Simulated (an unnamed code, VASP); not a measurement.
**One calculation of Be, two programs**

```
CELL_PARAMETERS angstrom
0.00000 2.22075 2.22075
2.22075 0.00000 2.22075
2.22075 2.22075 0.00000
ATOMIC_POSITIONS crystal
Be 0.12500 0.12500 0.12500
Be 0.87500 0.87500 0.87500
```

Alike in both runs: task relaxation of cell and atoms; functional r2SCAN; k mesh 12 × 12 × 12; occupations fermi-dirac, width 0.1 eV; no spin polarisation.

```csv
,VASP,unnamed code
version,VASP 6.6.1,unnamed code
potentials or method,"VASP PAW PBE potentials, release 64 (Be), cutoff 600 eV","plane waves (500 eV) with PAW, scalar-relativistic"
valence electrons in the cell,4,4
```

```csv
,VASP,unnamed code,unnamed code less VASP
relaxed volume (Å³/atom),14.98,15.00,+0.013
relaxed cell length with the largest relative difference (Å),3.486,3.487,+0.0010
```

VASP's potentials were made for PBE, not for r2SCAN.

Noted on VASP's run: the volume moved by over 15 %.

Run times:

- unnamed code: 15 s of wall time on 1 thread of an Intel Xeon Platinum 8259CL (Skylake/Cascade Lake), started by `dft run input.yaml --threads 1 --pin off --max-ram 3584MiB --backend cpu --events-out ev --progress --plain --runs-dir out`.

Each time is that of a single run on a host shared with other jobs, which can slow it. The unnamed code's time covers its whole relaxation, of 6 steps. The unnamed code was a development build.
